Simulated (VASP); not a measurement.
# Si8O15 (a cell with a defect) (vacancy hop of O) in VASP: notebook

Runs on Si8O15 (a cell with a defect) (vacancy hop of O). Level: PBE. Tasks: single point.

Everything below comes from runs of VASP 6.6.1. Logs are shortened: lines on timing, memory, paths and dates and some standing lists are left out, and cuts for length are marked.

## (1) The cell of the first run

The cell holds a defect, 23 atoms: a = 8.726 Å, b = 8.726 Å, c = 7.186 Å, α = 65.69°, β = 65.69°, γ = 48.63°.

## (2) Single point, PBE

INCAR

```
SYSTEM = Si8O15
PREC = Accurate
ENCUT = 520
EDIFF = 1E-6
ISMEAR = -1
SIGMA = 0.01
LREAL = .False.
LASPH = .True.
NELM = 120
ALGO = Normal
ISIF = 2
LWAVE = .False.
LCHARG = .False.
GGA = PE
NBANDS = 78
GGA_COMPAT = .False.
```

KPOINTS

```
regular mesh
0
Gamma
  1 1 1
  0 0 0
```

POSCAR

```
Si8O15
1.0
    0.0000000000      5.0813926900      7.0944098900
    5.0813926900      0.0000000000      7.0944098900
    5.0813926900      5.0813926900      0.0000000000
Si O
8 15
Direct
    0.2501027707      0.2439174585      0.4871895876
    0.7335522941      0.7599240012      1.0065493945
    0.1217163540      0.6302666979      0.1064348775
    0.6068298470      0.1430979247      0.6219877983
    0.3921669525      0.8290587921      0.4203801683
    0.8717627846      0.3810555805      0.8733930301
    0.0068478126     -0.0150776726      0.2670406831
    0.4914487445      0.5357922964      0.7131704167
    0.0413962991      0.2939581612      0.6651796770
    0.5630088028      0.7467273337      0.2085263332
    0.6139709638      0.3168327397      0.6436092686
    1.1313547990      0.7730695589      0.1856093500
    0.3871234667      0.2667901177      0.5581770234
    0.8846213951      0.7610662915      1.0815051394
    0.1618126725      0.9467126484      0.3786802922
    0.6424485237      0.4937024917      0.8359815954
   -0.0664855723      0.1890839298      0.0761901952
    0.3865995979      0.0054826250      0.4591836868
    0.8702884927      0.5564369372      0.9054856996
    0.2744451676      0.5868945485      0.8789108821
    0.8004737423      0.0193668210      0.4415983401
    0.1890839674      0.4079562467      0.2675567887
    0.6162176762      0.9756341022      0.8392120556
```

Potentials or basis: VASP PAW PBE potentials, release 64 (Si, O).

The run is started by

```sh
cat potpaw_PBE.64/Si/POTCAR potpaw_PBE.64/O/POTCAR > POTCAR
mpirun -np 1 vasp_gam > vasp.out
```

OUTCAR:

```text
SYSTEM = Si8O15
   PREC = Accurate
   ENCUT = 520
   EDIFF = 1E-6
   ISMEAR = -1
   LREAL = .False.
   LASPH = .True.
   NELM = 120
   ISIF = 2
   GGA = PE

 ion  position               nearest neighbor table
   1  0.250  0.244  0.487-  13 1.62   9 1.62  22 1.63  18 1.63   4 3.09   5 3.14
   2  0.734  0.760  0.007-  14 1.62  23 1.62  10 1.63  19 1.63   3 3.09   6 3.11   5 3.14
   3  0.122  0.630  0.106-  14 1.62  20 1.63  12 1.63  22 1.63   2 3.09   7 3.13
   4  0.607  0.143  0.622-  13 1.62  21 1.62  23 1.63  11 1.63   1 3.09   7 3.13
   5  0.392  0.829  0.420-  10 1.63  18 1.64  15 1.64   8 2.42   1 3.14   2 3.14
   6  0.872  0.381  0.873-   9 1.62  19 1.63  17 1.63  16 1.63   2 3.11
   7  0.007  0.985  0.267-  21 1.63  12 1.63  15 1.63  17 1.63   4 3.13   3 3.13
   8  0.491  0.536  0.713-  20 1.63  11 1.64  16 1.64   5 2.42
   9  0.041  0.294  0.665-   6 1.62   1 1.62
  10  0.563  0.747  0.209-   2 1.63   5 1.63
  11  0.614  0.317  0.644-   4 1.63   8 1.64
  12  0.131  0.773  0.186-   3 1.63   7 1.63
  13  0.387  0.267  0.558-   1 1.62   4 1.62
  14  0.885  0.761  0.082-   3 1.62   2 1.62
  15  0.162  0.947  0.379-   7 1.63   5 1.64
  16  0.642  0.494  0.836-   6 1.63   8 1.64
  17  0.934  0.189  0.076-   6 1.63   7 1.63
  18  0.387  0.005  0.459-   1 1.63   5 1.64
  19  0.870  0.556  0.905-   2 1.63   6 1.63
  20  0.274  0.587  0.879-   3 1.63   8 1.63
  21  0.800  0.019  0.442-   4 1.62   7 1.63
  22  0.189  0.408  0.268-   1 1.63   3 1.63
  23  0.616  0.976  0.839-   2 1.62   4 1.63

  LATTYP: Found a body centered tetragonal cell.
 ALAT       =     7.1861744579
 C/A-ratio  =     1.9744608015

  Lattice vectors:

 A1 = (  -5.0813926900,   0.0000000000,   7.0944098900)
 A2 = (   5.0813926900,   0.0000000000,   7.0944098900)
 A3 = (   0.0000000000,   5.0813926900,  -7.0944098900)

Analysis of symmetry for initial positions (statically):
=====================================================================
 Subroutine PRICEL returns:
 Original cell was already a primitive cell.

 Routine SETGRP: Setting up the symmetry group for a
 body centered tetragonal supercell.

 Subroutine GETGRP returns: Found  1 space group operations
 (whereof  1 operations were pure point group operations)
 out of a pool of 16 trial point group operations.

The static configuration has the point symmetry C_1 .

Analysis of symmetry for dynamics (positions and initial velocities):
=====================================================================
 Subroutine PRICEL returns:
 Original cell was already a primitive cell.

 Routine SETGRP: Setting up the symmetry group for a
 body centered tetragonal supercell.

[... 130 lines left out ...]
   POTIM  = 0.5000    time-step for ionic-motion
   TEBEG  =    0.0;   TEEND  =   0.0 temperature during run
   PSTRESS=    0.0 pullay stress
   NELECT =     122.0000    total number of electrons
   NUPDOWN=      -1.0000    fix difference up-down
   EMIN   =  10.00;   EMAX   =-10.00  energy-range for DOS
   EFERMI =   0.00;   METHOD = LEGACY
   ISMEAR =    -1;   SIGMA  =   0.01  broadening in eV -4-tet -1-fermi 0-gaus
   EFERMI_NEDOS =   21; number of points for ismear=-14 and -15
   IALGO  =     38    algorithm
   IMIX   =      4    mixing-type and parameters
     AMIX     =   0.40;   BMIX     =  1.00
     AMIX_MAG =   1.60;   BMIX_MAG =  1.00
  volume/ion in A,a.u.               =      15.93       107.49
  Fermi-wavevector in a.u.,A,eV,Ry     =   1.134726  2.144320 17.518891  1.287602
  Thomas-Fermi vector in A             =   2.271430
   LORBIT       =      0    0 simple, 1 ext, 2 COOP (PROOUT), +10 PAW based schemes
   GGA     = PE    functional components
   LHFCALC =     F    Hartree Fock is set to
   AEXX    =    0.0000 exact exchange contribution
   IVDW    =     0    specifies the selected vdW correction
   LEPSILON=     F    determine dielectric tensor
   LRPA    =     F    only Hartree local field effects (RPA)
 non-spin polarized calculation
  energy-cutoff  :      520.00
  volume of cell :      366.36
 maximum number of plane-waves:      4932
 NGX is ok and might be reduce to    70
   NGX = 33   NGY = 33   NGZ = 27

 number of electron     122.0000004 magnetization

 Free energy of the ion-electron system (eV)
  ---------------------------------------------------
  ext. energy  EPLUGINS =         0.00000000
  ---------------------------------------------------
  free energy    TOTEN  =      -180.08868026 eV

  energy without entropy =     -180.08868026  energy(sigma->0) =     -180.08868026

 E-fermi :   0.0863     XC(G=0):  -7.9547

 val. band max:       -0.1900177309   @ k =   0.0000   0.0000   0.0000
 cond. band min:       5.4502061125   @ k =   0.0000   0.0000   0.0000
 fundamental gap:      5.6402238434
 Fermi energy:         0.0863423679

 k-point     1 :       0.0000    0.0000    0.0000
  band No.  band energies     occupation
      1     -19.6039      2.00000
      2     -18.8325      2.00000
      3     -18.8075      2.00000
      4     -18.7832      2.00000
      5     -18.7727      2.00000
      6     -18.7136      2.00000
[... 65 lines left out ...]
     72       8.8738      0.00000
     73       8.9841      0.00000
 [bands above 73 left out]

------------------------ aborting loop because EDIFF is reached ----------------------------------------

  FORCE on cell =-STRESS in cart. coord.  units (eV):
  Direction    XX          YY          ZZ          XY          YZ          ZX
  --------------------------------------------------------------------------------------
  -------------------------------------------------------------------------------------
  Total        0.0847253     -4.3705296     -0.4735119      0.5686180      3.6237473     -1.4459676
  in kB        0.3705200    -19.1131759     -2.0707595      2.4866773     15.8473519     -6.3234977
  external PRESSURE =      -6.9378051 kB  Pullay stress =       0.0000000 kB

 VOLUME and BASIS-vectors are now :
 -----------------------------------------------------------------------------
  energy-cutoff  :      520.00
  volume of cell :      366.36
      direct lattice vectors                 reciprocal lattice vectors
     0.000000000  5.081392690  7.094409890    -0.098398221  0.098398221  0.070478025
     5.081392690  0.000000000  7.094409890     0.098398221 -0.098398221  0.070478025
     5.081392690  5.081392690  0.000000000     0.098398221  0.098398221 -0.070478025

 POSITION                                       TOTAL-FORCE (eV/Angst)
 -----------------------------------------------------------------------------------
      3.71504      3.74647      3.50478         0.006816     -0.009703      0.000768
      3.89475      3.76075     10.59533         0.009049     -0.009002     -0.000329
      3.74347      1.15933      5.33488        -0.016968     -0.002895      0.007055
      3.88770      6.24411      5.32030        -0.004416      0.007955      0.000614
      6.34889      4.12887      8.66388        -0.002737      0.045340     -0.035856
      6.37435      8.86782      8.88801        -0.002744      0.017181     -0.010624
[... 15 lines left out ...]
      3.43255      2.32037      4.23565         0.010847      0.001246      0.004105
      9.22195      7.39561     11.29325        -0.003975      0.002272      0.011040
 -----------------------------------------------------------------------------------
    total drift:                                0.000900     -0.000316     -0.000618

  FREE ENERGIE OF THE ION-ELECTRON SYSTEM (eV)
  ---------------------------------------------------
  free  energy   TOTEN  =      -180.0886802594 eV

  energy  without entropy=     -180.0886802594  energy(sigma->0) =     -180.08868026
```

stdout:

```text
POSCAR found type information on POSCAR SiO
 POSCAR found :  2 types and      23 ions
 scaLAPACK will be used
 -----------------------------------------------------------------------------
|                                                                             |
|                                                                             |
|     You have a (more or less) 'large supercell' and for larger cells it     |
|     might be more efficient to use real-space projection operators.         |
|     Therefore, try LREAL= Auto in the INCAR file.                           |
|     Mind: For very accurate calculation, you might also keep the            |
|     reciprocal projection scheme (i.e. LREAL=.FALSE.).                      |
|                                                                             |
 -----------------------------------------------------------------------------

 LDA part: xc-table for (Slater+PW92), standard interpolation
 POSCAR, INCAR and KPOINTS ok, starting setup
 FFT: planning ... GRIDC
 FFT: planning ... GRID_SOFT
 FFT: planning ... GRID
 WAVECAR not read
 entering main loop
```

It took 1.8 min on 1 thread of Intel Xeon Platinum 8488C (Sapphire Rapids), shared host; peak memory 0.51 GiB.

Results:

- Free energy: -180.0887 eV
- Pressure: -0.7 GPa
- Largest force: 0.058 eV/Å
- Band gap on the k mesh: 5.64 eV

Forces on the atoms (eV/Å):
```
Si   0.007 -0.010  0.001
Si   0.009 -0.009  0.000
Si  -0.017 -0.003  0.007
Si  -0.004  0.008  0.001
Si  -0.003  0.045 -0.036
Si  -0.003  0.017 -0.011
Si   0.003 -0.014  0.005
Si  -0.008 -0.039  0.023
O    0.004  0.006  0.015
O   -0.002  0.000  0.010
O   -0.002 -0.008 -0.009
O    0.007 -0.012 -0.009
O   -0.011 -0.005 -0.015
O   -0.011 -0.002 -0.005
O   -0.008 -0.004 -0.001
O   -0.008  0.009  0.008
O   -0.008  0.005 -0.002
O    0.006 -0.001  0.001
O    0.004 -0.006 -0.008
O    0.022  0.011  0.001
O    0.015  0.005  0.010
O    0.011  0.001  0.004
O   -0.004  0.002  0.011
```

Stress tensor (GPa, compression positive):
```
 0.04  0.25 -0.63
 0.25 -1.91  1.58
-0.63  1.58 -0.21
```

Caveat: the k points lie up to 0.98 Å⁻¹ apart.

## (3) Single point, PBE

INCAR

```
PREC = Accurate
ENCUT = 520
EDIFF = 1E-6
ISMEAR = -1
SIGMA = 0.01
LREAL = F
LASPH = T
NELM = 120
ALGO = Normal
ISIF = 2
LWAVE = F
LCHARG = F
GGA = PE
NBANDS = 78
GGA_COMPAT = F
```

KPOINTS

```
regular mesh
0
Gamma
  1 1 1
```

POSCAR

```
Si8O15
1.0
    0.0000000000      5.0813926900      7.0944098900
    5.0813926900      0.0000000000      7.0944098900
    5.0813926900      5.0813926900      0.0000000000
Si O
8 15
Direct
    0.2461947277      0.2755717134      0.5591488561
    0.7593001127      0.7505721905      1.0331683218
    0.1310285453      0.6158533070      0.1508717303
    0.6926256667     -0.0251803015      0.6136691632
    0.3234906564      0.9896475953      0.3210812553
    0.8097243129      0.4502413697      0.8660688248
   -0.0438700990      0.0471474681      0.2265031007
    0.4533320751      0.5638606318      0.6998988121
    0.0478499432      0.3666349887      0.7460127331
    0.5506507663      0.9098282814      0.1921436270
    0.4387810168      0.1729845940      0.6604906476
    1.0230130167      0.8504902353      0.1633271006
    0.7357717124     -0.2057886612      0.5567766893
    0.9623809356      0.5921562522      1.1420257994
    0.1814383839      0.9855852486      0.2438645069
    0.6637316633      0.5067886659      0.7274694170
   -0.1598033511      0.2505294312      0.0544094103
    0.2373753034      0.1152251297      0.4915061718
    0.6966642566      0.6246158985      1.0030105229
    0.3099931042      0.5706236204      0.9374442396
    0.8094007646      0.0906848096      0.4531843949
    0.2389336861      0.4486899606      0.3508861099
    0.8006174306      0.8910292583      0.8176001529
```

Potentials or basis: VASP PAW PBE potentials, release 64 (Si, O).

The run is started by

```sh
cat potpaw_PBE.64/Si/POTCAR potpaw_PBE.64/O/POTCAR > POTCAR
mpirun -np 1 vasp_gam > vasp.out
```

OUTCAR:

```text
PREC = Accurate
   ENCUT = 520
   EDIFF = 1E-6
   ISMEAR = -1
   LREAL = F
   LASPH = T
   NELM = 120
   ISIF = 2
   GGA = PE

 ion  position               nearest neighbor table
   1  0.246  0.276  0.559-   9 1.61  22 1.62  11 1.62  18 1.71   4 3.02   3 3.12   6 3.14
   2  0.759  0.751  0.033-  23 1.61  19 1.63  14 1.64  10 1.67   4 2.89   3 3.00   6 3.02   5 3.11

   3  0.131  0.616  0.151-  12 1.62  22 1.63  20 1.63  14 1.64   2 3.00   1 3.12
   4  0.693  0.975  0.614-  13 1.55  11 1.68  21 1.68  23 1.71   2 2.89   7 2.94   1 3.02
   5  0.323  0.990  0.321-  10 1.57  15 1.58  18 1.59   2 3.11
   6  0.810  0.450  0.866-   9 1.62  16 1.63  17 1.64  19 1.65   2 3.02   1 3.14
   7  0.956  0.047  0.227-  17 1.60  21 1.61  12 1.61  15 1.71   4 2.94
   8  0.453  0.564  0.700-  16 1.63  20 1.65
   9  0.048  0.367  0.746-   1 1.61   6 1.62
  10  0.551  0.910  0.192-   5 1.57   2 1.67
  11  0.439  0.173  0.660-   1 1.62   4 1.68
  12  0.023  0.850  0.163-   7 1.61   3 1.62
  13  0.736  0.794  0.557-   4 1.55
  14  0.962  0.592  0.142-   2 1.64   3 1.64
  15  0.181  0.986  0.244-   5 1.58   7 1.71
  16  0.664  0.507  0.727-   6 1.63   8 1.63
[... 218 lines left out ...]
  band No.  band energies     occupation
      1     -19.9235      2.00000
      2     -19.2502      2.00000
      3     -19.1819      2.00000
      4     -19.1210      2.00000
      5     -18.8604      2.00000
      6     -18.5015      2.00000
[... 65 lines left out ...]
     72       8.8148      0.00000
     73       9.0199      0.00000
 [bands above 73 left out]

------------------------ aborting loop because EDIFF is reached ----------------------------------------

  FORCE on cell =-STRESS in cart. coord.  units (eV):
  Direction    XX          YY          ZZ          XY          YZ          ZX
  --------------------------------------------------------------------------------------
  -------------------------------------------------------------------------------------
  Total        1.3427095     -3.9470477      0.8069801     -0.9014603     -3.6319790     -2.6706915
  in kB        5.8719296    -17.2612074      3.5290808     -3.9422613    -15.8833505    -11.6794534
  external PRESSURE =      -2.6200657 kB  Pullay stress =       0.0000000 kB

 VOLUME and BASIS-vectors are now :
 -----------------------------------------------------------------------------
  energy-cutoff  :      520.00
  volume of cell :      366.36
      direct lattice vectors                 reciprocal lattice vectors
     0.000000000  5.081392690  7.094409890    -0.098398221  0.098398221  0.070478025
     5.081392690  0.000000000  7.094409890     0.098398221 -0.098398221  0.070478025
     5.081392690  5.081392690  0.000000000     0.098398221  0.098398221 -0.070478025

 POSITION                                       TOTAL-FORCE (eV/Angst)
 -----------------------------------------------------------------------------------
      4.24154      4.09227      3.70163         0.157734      0.201252     -0.228531
      3.98249      4.02684     10.71165         0.018024      0.092741     -0.115174
      3.89603      1.43245      5.29869         0.612255     -0.110578     -0.145794
      8.07174      6.63780     11.82954        -0.030468      0.821800      0.719167
      6.66033      3.27532      9.31594         0.013031      0.694648     -0.662402
      6.68869      8.51536      8.93871         0.386517      0.053561      0.274757
[... 15 lines left out ...]
      4.06296      2.99711      4.87828        -0.377957     -0.207009      0.085096
      8.68222      8.22280     12.00124         0.494846     -0.580701     -0.332592
 -----------------------------------------------------------------------------------
    total drift:                               -0.000596     -0.000410     -0.001617

  FREE ENERGIE OF THE ION-ELECTRON SYSTEM (eV)
  ---------------------------------------------------
  free  energy   TOTEN  =      -174.3971079906 eV

  energy  without entropy=     -174.3971079906  energy(sigma->0) =     -174.39710799
```

Run time: 80 s. Hardware: 1 thread of Intel Xeon Platinum 8488C (Sapphire Rapids), shared host; peak memory 0.53 GiB.

What came out:

* Free energy: -174.3971 eV
* Pressure: -0.3 GPa
* Largest force: 1.092 eV/Å
* Band gap on the k mesh: 1.87 eV

Forces in eV/Å, atoms in the order of the input:
```
Si   0.158  0.201 -0.229
Si   0.018  0.093 -0.115
Si   0.612 -0.111 -0.146
Si  -0.030  0.822  0.719
Si   0.013  0.695 -0.662
Si   0.387  0.054  0.275
Si   0.155  0.448  0.109
Si   0.661 -0.002  0.617
O    0.157 -0.340 -0.073
O   -0.315  0.003  0.097
O   -0.345 -0.070 -0.046
O   -0.214  0.052  0.090
O   -0.302 -0.101 -0.110
O    0.068 -0.063  0.217
O    0.175 -0.540  0.134
O   -0.320  0.046 -0.589
O   -0.374 -0.059 -0.014
O    0.188  0.009  0.403
O   -0.097  0.078  0.089
O   -0.534 -0.078 -0.070
O   -0.177 -0.348 -0.446
O   -0.378 -0.207  0.085
O    0.495 -0.581 -0.333
```

Levels at points of the mesh, in eV from the valence-band top:
| k point | band 57 | band 58 | band 59 | band 60 | band 61 | band 62 | band 63 | band 64 | band 65 | band 66 |
| --- | --- | --- | --- | --- | --- | --- | --- | --- | --- | --- |
| (0.00, 0.00, 0.00) | -1.83 | -1.45 | -1.32 | -0.13 | 0.00 | 1.87 | 3.24 | 4.24 | 5.09 | 5.49 |

Caveat: the k points lie up to 0.98 Å⁻¹ apart.

(Continued in part 2 of 2.)
